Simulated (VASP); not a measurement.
# CrTe2 in VASP: further runs, part 2 of 2

VASP 6.6.1. The steps go on from the part before.

## 4. Single point, PBEsol

Input file INCAR:

```
ALGO = Normal
DIPOL = 0.5 0.5 0.290
EDIFF = 1E-6
ENCUT = 400
GGA = PS
GGA_COMPAT = False
IDIPOL = 3
ISIF = 2
ISMEAR = -1
LASPH = True
LCHARG = False
LDIPOL = True
LREAL = False
LWAVE = False
NBANDS = 19
NELM = 120
NELMDL = -8
PREC = Accurate
SIGMA = 0.2
```

Input file KPOINTS:

```
k-points
0
Gamma
  6 6 1
```

Input file POSCAR:

```
CrTe2
1.0
    3.4864314210      0.0000000000      0.0000000000
   -1.7432157105      3.0193381791      0.0000000000
    0.0000000000      0.0000000000     31.0453894408
Cr Te
1 2
Direct
    0.3333333333      0.6666666667      0.2898981189
    0.6666666667      0.3333333333      0.3441764709
    0.6666666667      0.3333333333      0.2356197669
```

Potentials or basis: VASP PAW PBE potentials, release 64 (Cr_pv, Te).

On the command line:

```sh
$ cat potpaw_PBE.64/Cr_pv/POTCAR potpaw_PBE.64/Te/POTCAR > POTCAR
$ mpirun -np 1 vasp_std > vasp.out
```

OUTCAR:

```text
EDIFF = 1E-6
   ENCUT = 400
   GGA = PS
   ISIF = 2
   ISMEAR = -1
   LASPH = True
   LREAL = False
   NELM = 120
   NELMDL = -8
   PREC = Accurate

 ion  position               nearest neighbor table
   1  0.333  0.667  0.290-   3 2.63   2 2.63   3 2.63   2 2.63   3 2.63   2 2.63
   2  0.667  0.333  0.344-   1 2.63   1 2.63   1 2.63   3 3.37
   3  0.667  0.333  0.236-   1 2.63   1 2.63   1 2.63   2 3.37

  LATTYP: Found a hexagonal cell.
 ALAT       =     3.4864314210
 C/A-ratio  =     8.9046321846

  Lattice vectors:

 A1 = (   3.4864314210,   0.0000000000,   0.0000000000)
 A2 = (  -1.7432157105,   3.0193381791,   0.0000000000)
 A3 = (   0.0000000000,   0.0000000000,  31.0453894408)

Analysis of symmetry for initial positions (statically):
=====================================================================
 Subroutine PRICEL returns:
 Original cell was already a primitive cell.

 Routine SETGRP: Setting up the symmetry group for a
 hexagonal supercell.

 Subroutine GETGRP returns: Found 12 space group operations
 (whereof  6 operations were pure point group operations)
 out of a pool of 24 trial point group operations.

The static configuration has the point symmetry C_3v.
 The point group associated with its full space group is D_3h.

Analysis of symmetry for dynamics (positions and initial velocities):
=====================================================================
 Subroutine PRICEL returns:
 Original cell was already a primitive cell.

 Routine SETGRP: Setting up the symmetry group for a
 hexagonal supercell.

 Subroutine GETGRP returns: Found 12 space group operations
 (whereof  6 operations were pure point group operations)
 out of a pool of 24 trial point group operations.

The dynamic configuration has the point symmetry C_3v.
 The point group associated with its full space group is D_3h.

 Subroutine INISYM returns: Found 12 space group operations
 (whereof  6 operations are pure point group operations),
 and found     1 'primitive' translations

[... 103 lines left out ...]
   GGA     = PS    functional components
   LHFCALC =     F    Hartree Fock is set to
   AEXX    =    0.0000 exact exchange contribution
   IVDW    =     0    specifies the selected vdW correction
   LEPSILON=     F    determine dielectric tensor
   LRPA    =     F    only Hartree local field effects (RPA)
 non-spin polarized calculation
  energy-cutoff  :      400.00
  volume of cell :      326.81
 maximum number of plane-waves:      5952
 NGX is ok and might be reduce to    24
   NGX = 11   NGY = 11   NGZ =101

 dipolmoment           0.000000      0.000000     -0.000002 electrons x Angstroem

 number of electron      23.9999995 magnetization

 dipolmoment           0.000000      0.000000      0.000006 electrons x Angstroem

 Free energy of the ion-electron system (eV)
  ---------------------------------------------------
  ext. energy  EPLUGINS =         0.00000000
  ---------------------------------------------------
  free energy    TOTEN  =       -17.54745423 eV

  energy without entropy =      -17.34896082  energy(sigma->0) =      -17.44820753

 E-fermi :  -1.9863     XC(G=0):  -2.6470

 val. band max:       -2.2559114711   @ k =   0.3333   0.3333   0.0000
 cond. band min:      -1.7288053012   @ k =   0.3333   0.3333   0.0000
 fundamental gap:      0.5271061699
 Fermi energy:        -1.9862900726

 k-point     1 :       0.0000    0.0000    0.0000
  band No.  band energies     occupation
      1     -44.8365      2.00000
      2     -44.8365      2.00000
      3     -44.8281      2.00000
      4     -15.2310      2.00000
      5     -14.1254      2.00000
      6      -7.2582      2.00000
[... 131 lines left out ...]
      6      -6.7459      2.00000
[... 11 lines left out ...]
     18       2.6019      0.00000
     19       4.9918      0.00000

------------------------ aborting loop because EDIFF is reached ----------------------------------------

 vacuum level on the upper side and lower side of the slab       (xc-potential included)        -0.008        -0.008

  FORCE on cell =-STRESS in cart. coord.  units (eV):
  Direction    XX          YY          ZZ          XY          YZ          ZX
  --------------------------------------------------------------------------------------
  -------------------------------------------------------------------------------------
  Total       -1.3669304     -1.3669304     -0.3848737      0.0000000      0.0000000      0.0000000
  in kB       -6.7014223     -6.7014223     -1.8868561      0.0000000      0.0000000      0.0000000
  external PRESSURE =      -5.0965669 kB  Pullay stress =       0.0000000 kB

 VOLUME and BASIS-vectors are now :
 -----------------------------------------------------------------------------
  energy-cutoff  :      400.00
  volume of cell :      326.81
      direct lattice vectors                 reciprocal lattice vectors
     3.486431421  0.000000000  0.000000000     0.286826236  0.165599204  0.000000000
    -1.743215710  3.019338179  0.000000000     0.000000000  0.331198409  0.000000000
     0.000000000  0.000000000 31.045389441     0.000000000  0.000000000  0.032210902

 POSITION                                       TOTAL-FORCE (eV/Angst)
 -----------------------------------------------------------------------------------
     -0.00000      2.01289      9.00000        -0.000000     -0.000000      0.000000
      1.74322      1.00645     10.68509         0.000000      0.000000     -0.078148
      1.74322      1.00645      7.31491         0.000000      0.000000      0.078148
 -----------------------------------------------------------------------------------
    total drift:                                0.000001     -0.000000      0.000246

  FREE ENERGIE OF THE ION-ELECTRON SYSTEM (eV)
  ---------------------------------------------------
  free  energy   TOTEN  =       -17.5474542330 eV

  energy  without entropy=      -17.3489608207  energy(sigma->0) =      -17.44820753

 vacuum level on the upper side and lower side of the slab         2.692         2.692
```

OSZICAR:

```text
N       E                     dE             d eps       ncg     rms          rms(c)
DAV:   1     0.119660911738E+03    0.11966E+03   -0.95460E+03   338   0.749E+02
DAV:   2    -0.103816588007E+02   -0.13004E+03   -0.12780E+03   349   0.203E+02
DAV:   3    -0.192752496714E+02   -0.88936E+01   -0.88379E+01   366   0.494E+01
[... 19 lines left out ...]
DAV:  23    -0.175474423950E+02   -0.18184E-04   -0.40468E-07   238   0.195E-03    0.246E-03
DAV:  24    -0.175474494712E+02   -0.70762E-05   -0.15215E-07   225   0.110E-03    0.821E-04
DAV:  25    -0.175474518732E+02   -0.24020E-05   -0.26039E-08   175   0.627E-04    0.461E-04
DAV:  26    -0.175474533909E+02   -0.15177E-05   -0.42386E-08   193   0.560E-04    0.233E-04
DAV:  27    -0.175474542330E+02   -0.84212E-06   -0.12531E-08   163   0.431E-04
   1 F= -.17547454E+02 E0= -.17448208E+02  d E =-.198493E+00
```

stdout:

```text
POSCAR found type information on POSCAR CrTe
 POSCAR found :  2 types and       3 ions
 scaLAPACK will be used
 -----------------------------------------------------------------------------
|                                                                             |
|                                                                             |
|     You enforced a specific xc type in the INCAR file but a different       |
|     I HOPE YOU KNOW WHAT YOU ARE DOING!                                     |
|                                                                             |
 -----------------------------------------------------------------------------

 LDA part: xc-table for (Slater+PW92), standard interpolation
 POSCAR, INCAR and KPOINTS ok, starting setup
 FFT: planning ... GRIDC
 FFT: planning ... GRID_SOFT
 FFT: planning ... GRID
 WAVECAR not read
 entering main loop
```

Run time: 54 s. Hardware: 1 thread of Intel Xeon 8481C, shared host; peak memory 0.35 GiB.

Results:

```
Free energy            : -17.5475 eV
Largest force          : 0.078 eV/Å
Band gap on the k mesh : 0.53 eV
```

Forces on the atoms (eV/Å):
```
Cr   0.000  0.000  0.000
Te   0.000  0.000 -0.078
Te   0.000  0.000  0.078
```

Caveat: the PAW data sets were made with another functional, which shifts forces and pressure a little; spin-orbit coupling is left out, which moves the levels of the heavy elements.

## 5. Summary

| smearing | gap on the mesh (eV) | largest force (eV/Å) |
| --- | --- | --- |
| gaussian 0.01 eV | 0.51 | 0.09 |
| gaussian 0.5 eV | 0.53 | 0.09 |
| fermi-dirac 0.2 eV | 0.53 | 0.08 |

Alike in all rows: task single point; level PBEsol; potentials or basis VASP PAW PBE potentials, release 64 (Cr_pv, Te); no spin polarisation; cell as given; k mesh 6 × 6 × 1; cutoff (eV) 400.

Caveats: the PAW data sets were made with another functional, which shifts forces and pressure a little; spin-orbit coupling is left out, which moves the levels of the heavy elements; so wide a smearing shifts energies and pressures (at least some runs).

Total energies depend on the potentials used, so only differences within one code and one set of settings carry meaning.
